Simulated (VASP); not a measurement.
# Hg (Fd-3m) in VASP: notebook, part 2 of 2

VASP 6.6.1. Earlier steps stand in the parts before.

### 4 Relaxation of cell and atoms, LDA, target pressure 130 GPa, at which the enthalpy is minimised

This run uses another cell than the first one, of 14.83 Å³/atom.

File INCAR:

```
SYSTEM = Hg
PREC     = Accurate       ! precision mode
ENCUT    = 600            ! plane-wave cutoff, eV
EDIFF    = 1E-6           ! SCF threshold, eV
ISMEAR   = -1             ! smearing method
SIGMA    = 0.08           ! smearing width, eV
LREAL    = .False.        ! projectors in reciprocal space
LASPH    = .True.         ! aspherical terms in the spheres
NELM     = 100            ! most SCF steps
ALGO     = Normal         ! electronic algorithm
ISIF     = 3              ! what is computed and relaxed
LWAVE    = .False.        ! write WAVECAR
LCHARG   = .False.        ! write CHGCAR
GGA      = CA             ! functional
IBRION   = 2              ! ionic algorithm
NSW      = 60             ! ionic steps
EDIFFG   = -0.005         ! ionic threshold
PSTRESS  = 1300.0
```

File KPOINTS:

```
regular mesh
0
Gamma
  13 13 13
  0 0 0
```

File POSCAR:

```
Hg
1.0
    0.0000000000      2.4568802422      2.4568802422
    2.4568802422      0.0000000000      2.4568802422
    2.4568802422      2.4568802422      0.0000000000
Hg
2
Direct
   -0.1250000000     -0.1250000000     -0.1250000000
    0.1250000000      0.1250000000      0.1250000000
```

Potentials or basis: VASP PAW LDA potentials, release 64 (Hg).

Command:

```sh
cat potpaw_LDA.64/Hg/POTCAR > POTCAR
mpirun -np 1 vasp_std > vasp.out
```

OUTCAR:

```text
SYSTEM = Hg
   PREC = Accurate
   ENCUT = 600
   EDIFF = 1E-6
   ISMEAR = -1
   LREAL = .False.
   LASPH = .True.
   NELM = 100
   ISIF = 3
   GGA = CA
   IBRION = 2
   NSW = 60
   EDIFFG = -0.005
   PSTRESS = 1300.0

 ion  position               nearest neighbor table
   1  0.875  0.875  0.875-   2 2.13   2 2.13   2 2.13   2 2.13
   2  0.125  0.125  0.125-   1 2.13   1 2.13   1 2.13   1 2.13

  LATTYP: Found a face centered cubic cell.
 ALAT       =     4.9137604844

  Lattice vectors:

 A1 = (   0.0000000000,   2.4568802422,   2.4568802422)
 A2 = (   2.4568802422,   0.0000000000,   2.4568802422)
 A3 = (   2.4568802422,   2.4568802422,   0.0000000000)

Analysis of symmetry for initial positions (statically):
=====================================================================
 Subroutine PRICEL returns:
 Original cell was already a primitive cell.

 Routine SETGRP: Setting up the symmetry group for a
 face centered cubic supercell.

 Subroutine GETGRP returns: Found 48 space group operations
 (whereof 12 operations were pure point group operations)
 out of a pool of 48 trial point group operations.

The static configuration has the point symmetry D_3d.
 The point group associated with its full space group is O_h .

Analysis of symmetry for dynamics (positions and initial velocities):
=====================================================================
 Subroutine PRICEL returns:
 Original cell was already a primitive cell.

 Routine SETGRP: Setting up the symmetry group for a
 face centered cubic supercell.

 Subroutine GETGRP returns: Found 48 space group operations
 (whereof 12 operations were pure point group operations)
 out of a pool of 48 trial point group operations.

The dynamic configuration has the point symmetry D_3d.
 The point group associated with its full space group is O_h .

 Subroutine INISYM returns: Found 48 space group operations
 (whereof 12 operations are pure point group operations),
 and found     1 'primitive' translations

----------------------------------------------------------------------------------------
[... 82 lines left out ...]
   NGXF,Y,Z  is equivalent  to a cutoff of  26.79, 26.79, 26.79 a.u.
 SYSTEM =  Hg
   PREC   = accura    normal or accurate (medium, high low for compatibility)
   ISTART =      0    job   : 0-new  1-cont  2-samecut
   ICHARG =      2    charge: 1-file 2-atom 10-const
   ISPIN  =      1    spin polarized calculation?
   LNONCOLLINEAR =      F non collinear calculations
   LSORBIT =      F    spin-orbit coupling
   LASPH  =      T    aspherical Exc in radial PAW
   ENCUT  =  600.0 eV  44.10 Ry    6.64 a.u.   6.94  6.94  6.94*2*pi/ulx,y,z
   NELM   =    100;   NELMIN=  2; NELMDL= -5     # of ELM steps
   EDIFF  = 0.1E-05   stopping-criterion for ELM
   LREAL  =      F    real-space projection
   EDIFFG = -.5E-02   stopping-criterion for IOM
   NSW    =     60    number of steps for IOM
   IBRION =      2    ionic relax: 0-MD 1-quasi-New 2-CG
   NFREE  =      1    steps in history (QN), initial steepest desc. (CG)
   ISIF   =      3    stress and relaxation
   ISYM   =      2    0-nonsym 1-usesym 2-fastsym
   POTIM  = 0.5000    time-step for ionic-motion
   TEBEG  =    0.0;   TEEND  =   0.0 temperature during run
   PSTRESS= 1300.0 pullay stress
   NELECT =      24.0000    total number of electrons
   NUPDOWN=      -1.0000    fix difference up-down
   EMIN   =  10.00;   EMAX   =-10.00  energy-range for DOS
   EFERMI =   0.00;   METHOD = LEGACY
   ISMEAR =    -1;   SIGMA  =   0.08  broadening in eV -4-tet -1-fermi 0-gaus
   EFERMI_NEDOS =   21; number of points for ismear=-14 and -15
   IALGO  =     38    algorithm
   IMIX   =      4    mixing-type and parameters
     AMIX     =   0.40;   BMIX     =  1.00
     AMIX_MAG =   1.60;   BMIX_MAG =  1.00
  volume/ion in A,a.u.               =      14.83       100.08
  Fermi-wavevector in a.u.,A,eV,Ry     =   1.525520  2.882815 31.663634  2.327211
  Thomas-Fermi vector in A             =   2.633679
   LORBIT       =      0    0 simple, 1 ext, 2 COOP (PROOUT), +10 PAW based schemes
   GGA     = CA    functional components
   LHFCALC =     F    Hartree Fock is set to
   AEXX    =    0.0000 exact exchange contribution
   IVDW    =     0    specifies the selected vdW correction
   LEPSILON=     F    determine dielectric tensor
   LRPA    =     F    only Hartree local field effects (RPA)
 conjugate gradient relaxation of ions
 non-spin polarized calculation
  energy-cutoff  :      600.00
  volume of cell :       29.66
 maximum number of plane-waves:      1010
   NGX = 13   NGY = 13   NGZ = 13

--------------------------------------- Ionic step        1  -------------------------------------------

 number of electron      24.0000000 magnetization

 Free energy of the ion-electron system (eV)
  ---------------------------------------------------
  ext. energy  EPLUGINS =         0.00000000
  ---------------------------------------------------
  free energy    TOTEN  =        12.16530718 eV

  energy without entropy =       12.17577716  energy(sigma->0) =       12.17054217

 E-fermi :   8.5684     XC(G=0): -13.4589

 val. band max:        8.5473425358   @ k =  -0.4615   0.4615   0.0769
 cond. band min:       8.5954303751   @ k =  -0.2308   0.3077   0.0769
 fundamental gap:      0.0480878392
 Fermi energy:         8.5683911766
[... 1186 lines left out ...]
--------------------------------------- Ionic step        8  -------------------------------------------

 number of electron      23.9999999 magnetization

 Free energy of the ion-electron system (eV)
  ---------------------------------------------------
  ext. energy  EPLUGINS =         0.00000000
  ---------------------------------------------------
  free energy    TOTEN  =         5.00064173 eV

  energy without entropy =        5.01688672  energy(sigma->0) =        5.00876422

 E-fermi :   5.9728     XC(G=0): -12.4017

 val. band max:        5.9723308146   @ k =   0.3846   0.1538   0.0769
 cond. band min:       5.9735738299   @ k =  -0.3846   0.3077   0.0769
 fundamental gap:      0.0012430154
 Fermi energy:         5.9728175133
[... 489 lines left out ...]
  energy  without entropy=        5.0168867185  energy(sigma->0) =        5.00876422

  enthalpy is  TOTEN    =        33.8969998857 eV   P V=       28.8963581547

 reached required accuracy - stopping structural energy minimisation
```

CONTCAR:

```text
Hg
   1.00000000000000
    -0.0000000000000000    2.6113201221253934    2.6113201221253939
     2.6113201221253939    0.0000000000000000    2.6113201221253939
     2.6113201221253939    2.6113201221253934    0.0000000000000000
  Hg
     2
Direct
     0.8750000000000000    0.8750000000000000    0.8750000000000000
     0.1250000000000000    0.1250000000000000    0.1250000000000000

  0.00000000E+00  0.00000000E+00  0.00000000E+00
  0.00000000E+00  0.00000000E+00  0.00000000E+00
```

Wall time 3.1 min (1 thread of Intel Xeon Platinum 8488C (Sapphire Rapids), shared host); peak memory 0.18 GiB.

Results:

* Free energy: 5.0006 eV
* Relaxed volume: 17.81 Å³/atom
* Relaxed cell: a = 3.693 Å, b = 3.693 Å, c = 3.693 Å, α = 60.00°, β = 60.00°, γ = 60.00°
* Space group after relaxing (to 0.1 Å): Fd-3m (No. 227)
* Energy change on relaxing (the run minimises the enthalpy): -3582.3 meV/atom
* Ionic steps: 8
* Pressure after relaxing: 130.0 GPa
* Band gap on the k mesh: zero (bands 12 and 13 overlap by 10.47 eV)

The path:
| step | energy change (eV) | largest force (eV/Å) | pressure (GPa) | volume (Å³) |
| --- | --- | --- | --- | --- |
| 1 | 0.0000 | 0.0000 | 275.10 | 29.66 |
| 2 | -12.6140 | 0.0000 | -3.45 | 132.74 |
| 3 | -11.8556 | 0.0000 | 38.82 | 45.57 |
| 4 | -8.3262 | 0.0000 | 107.24 | 37.19 |
| 5 | -7.1050 | 0.0000 | 131.17 | 35.54 |
| 6 | -7.2064 | 0.0000 | 129.18 | 35.66 |
| 7 | -6.8873 | 0.0000 | 135.44 | 35.28 |
| 8 | -7.1647 | 0.0000 | 130.01 | 35.61 |

Final structure:
```yaml
crystal:
  lattice:
    - [0.00000, 2.61132, 2.61132]
    - [2.61132, 0.00000, 2.61132]
    - [2.61132, 2.61132, 0.00000]
  atoms:
    - { symbol: Hg, position: [0.87500, 0.87500, 0.87500] }
    - { symbol: Hg, position: [0.12500, 0.12500, 0.12500] }
```

Caveat: the cell is relaxed towards a set pressure, so the run minimises the enthalpy, not the energy; the volume moved by over 15 % at a fixed basis, so the end points are rough; spin-orbit coupling is left out, which moves the levels of the heavy elements.

### 5 Single point, LDA

File INCAR:

```
ALGO = Normal ; EDIFF = 1E-6
ENCUT = 520 ; GGA = CA
ISIF = 2 ; ISMEAR = -1
LASPH = True ; LCHARG = False
LREAL = False ; LWAVE = False
NBANDS = 19 ; NELM = 100
PREC = Accurate ; SIGMA = 0.08
```

File KPOINTS:

```
k-points
0
Gamma
  13 13 13
```

File POSCAR:

```
Hg
1.0
    0.0000000000      2.5964746301      2.5964746301
    2.5964746301      0.0000000000      2.5964746301
    2.5964746301      2.5964746301      0.0000000000
Hg
2
Direct
   -0.1250000000     -0.1250000000     -0.1250000000
    0.1250000000      0.1250000000      0.1250000000
```

Command:

```sh
cat potpaw_LDA.64/Hg/POTCAR > POTCAR
mpirun -np 1 vasp_std > vasp.out
```

Run time: 76 s. Hardware: 1 thread of AMD EPYC 7R43 (Zen 3), shared host; peak memory 0.14 GiB.

Results (log left out):

```
Free energy            : 5.5064 eV
Pressure               : 139.9 GPa
Band gap on the k mesh : zero (bands 12 and 13 overlap by 10.58 eV)
```

Levels at points of the mesh, in eV from the Fermi level:
```
           k point  band 8  band 9  band 10  band 11  band 12  band 13  band 14  band 15  band 16  band 17
(0.00, 0.00, 0.00)   -8.19   -8.19    -6.18    -6.18     9.02     9.10    10.04    10.04    10.04    10.90
```

Caveat: the cell stands under pressure; spin-orbit coupling is left out, which moves the levels of the heavy elements.

### 6 The runs side by side

```tsv
task	cell	cutoff (eV)	gap on the mesh (eV)	pressure (GPa)
relaxation of cell and atoms	relaxed to 130 GPa from a = 3.672 Å, angles 60.0°, 2 atoms	600	none	130.0
single point	a = 3.673 Å, angles 60.0°, 2 atoms	520	none	139.6
relaxation of cell and atoms	relaxed to 130 GPa from a = 3.475 Å, angles 60.0°, 2 atoms	600	none	130.0
single point	a = 3.672 Å, angles 60.0°, 2 atoms	520	none	139.9
```

Alike in all rows: level LDA; potentials or basis VASP PAW LDA potentials, release 64 (Hg); no spin polarisation; k mesh 13 × 13 × 13; smearing fermi-dirac 0.08 eV.

Caveats: spin-orbit coupling is left out, which moves the levels of the heavy elements; the cell is relaxed towards a set pressure, so the run minimises the enthalpy, not the energy (at least some runs); the cell stands under pressure (at least some runs); the volume moved by over 15 % at a fixed basis, so the end points are rough (at least some runs).

Total energies depend on the potentials used, so only differences within one code and one set of settings carry meaning.

The gap in the log of VASP goes by the Fermi energy; the results here count the filled bands.